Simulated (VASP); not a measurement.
Wanted: the native input for a VASP 6.6.1 run.

- Task: single point
- Functional: LDA
- Potentials or basis: VASP PAW LDA potentials, release 64 (Al, Ga_d, N)
- Cutoff: 600 eV
- k mesh: 9 × 9 × 6
- Occupations: gaussian, width 0.05 eV
- Spin: no spin polarisation
- Dipole correction: no
- Further INCAR settings: ALGO = Normal; EDIFF = 1e-06; NBANDS = 21

The structure of AlGaN2 lies in POSCAR:

```
AlGaN2
1.0
    3.1452826441      0.0000000000      0.0000000000
   -1.5726413220      2.7238946719      0.0000000000
    0.0000000000      0.0000000000      4.8675335122
Al Ga N
1 1 2
Direct
    0.0000000000      0.0000000000      0.9992637700
    0.6666666667      0.3333333333      0.4971742100
    0.6666666667      0.3333333333      0.1118036400
    0.0000000000      0.0000000000      0.6281583900
```

This cell differs from its parent crystal: strain -0.0450 x Voigt [0, 0, 1, 0, 0, 0].

These files were run (other wordings do the same):

INCAR

```
SYSTEM = AlGaN2
PREC = Accurate
ENCUT = 600
EDIFF = 1E-6
ISMEAR = 0
SIGMA = 0.05
LREAL = .False.
LASPH = .True.
NELM = 120
ALGO = Normal
ISIF = 2
LWAVE = .False.
LCHARG = .False.
NBANDS = 21
GGA_COMPAT = .False.
```

KPOINTS

```
Automatic mesh
0
Gamma
  9 9 6
  0 0 0
```

Potentials or basis: VASP PAW LDA potentials, release 64 (Al, Ga_d, N).

Command:

```console
$ cat potpaw_LDA.64/Al/POTCAR potpaw_LDA.64/Ga_d/POTCAR potpaw_LDA.64/N/POTCAR > POTCAR
$ mpirun -np 1 vasp_std > vasp.out
```

Results of the run:

```yaml
Pressure: 5.9 GPa
Largest_force: 0.952 eV/Å
Band_gap_on_the_k_mesh: 3.28 eV
```

Caveat: the cell differs from its parent crystal (strain -0.0450 x Voigt [0, 0, 1, 0, 0, 0]); the stress differs along the axes, from -1 to 20 GPa.

Wall time 2 min on 1 thread of Intel Xeon 8481C, with other jobs on the host, peak memory 0.2 GiB.
